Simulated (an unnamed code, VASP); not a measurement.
# KI in VASP and in the unnamed code

Contents of POSCAR:

```
KI
1.0
    6.1579014147      0.0000000000      0.0000000000
   -3.0789507074      5.3328990591      0.0000000000
    0.0000000000      0.0000000000      7.1771815261
K I
2 2
Direct
    0.3333333333      0.6666666667     -0.0625000000
    0.6666666667      0.3333333333      0.4375000000
    0.3333333333      0.6666666667      0.4375000000
    0.6666666667      0.3333333333      0.9375000000
```

File INCAR.step1:

```
SYSTEM = KI
ALGO = Normal ; EDIFF = 1E-4
ENCUT = 520 ; GGA = PE
ISMEAR = 0 ; LASPH = .True.
LCHARG = .False. ; LREAL = .False.
LWAVE = .True. ; NBANDS = 24
NELM = 60 ; PREC = Accurate
SIGMA = 0.01
```

INCAR.step2

```
SYSTEM = KI
ALGO = Normal ; EDIFF = 1E-6
ENCUT = 520 ; ISIF = 2
ISMEAR = 0 ; ISTART = 1
LASPH = .True. ; LCHARG = .True.
LELF = .True. ; LMIXTAU = .True.
LREAL = .False. ; LVHAR = .True.
LWAVE = .False. ; METAGGA = R2SCAN
NBANDS = 24 ; NELM = 60
PREC = Accurate ; SIGMA = 0.01
```

File KPOINTS:

```
k-points
0
Gamma
  6 6 4
  0 0 0
```

Input for the unnamed code:

```yaml
crystal:
  lattice:
    - [6.1579014147, 0.0, 0.0]
    - [-3.0789507074, 5.3328990591, 0.0]
    - [0.0, 0.0, 7.1771815261]
  atoms:
    - { symbol: K, position: [0.3333333333, 0.6666666667, -0.0625] }
    - { symbol: K, position: [0.6666666667, 0.3333333333, 0.4375] }
    - { symbol: I, position: [0.3333333333, 0.6666666667, 0.4375] }
    - { symbol: I, position: [0.6666666667, 0.3333333333, 0.9375] }
kpoints:
  mp_grid: { grid: [6, 6, 4] }
hamiltonian:
  xc: r2scan
scf:
  occupations: { method: fixed }
  n_extra_bands: 5
output:
  forces: true
  stress: true
  eigenvalues: true
```

Alike in both runs: task single point; functional r2SCAN; k mesh 6 × 6 × 4; no spin polarisation.

```csv
,VASP,unnamed code
version,VASP 6.6.1,unnamed code
potentials or method,"VASP PAW PBE potentials, release 64 (K_sv, I)","plane waves, PAW"
plane-wave cutoff (eV),520,500
occupations,"gaussian, width 0.01 eV",fixed
valence electrons in the cell,32,52
```

```tsv
	VASP	unnamed code	unnamed code less VASP
gap on the k mesh at the Fermi level (eV)	4.29	4.29	+0.003
pressure (GPa)	-0.5	-0.5	0.00
traceless stress, the component that is largest in VASP (GPa)	-0.07	-0.07	-0.002
```

VASP's potentials were made for PBE, not for r2SCAN. VASP's potentials hold 32 valence electrons a cell and the unnamed code's 52, so a difference there can come from the potentials and not from the codes.

Neither program's run includes spin-orbit coupling.

Run times:

|  | VASP | unnamed code |
| --- | --- | --- |
| wall time | not given | 18 s |
| run on | 1 core | 2 threads |
| processor | virtual AMD Turin | Arm Neoverse N1 |
| launch command | `mpirun -np 1 vasp_std > vasp.out` | `dft run input.yaml --threads 2 --pin off --max-ram 2764MiB --backend cpu --events-out ev --progress --plain --runs-dir out` |

Each time is that of a single run on a host shared with other jobs, which can slow it. A time includes anything else that the run computed. The unnamed code was a development build.
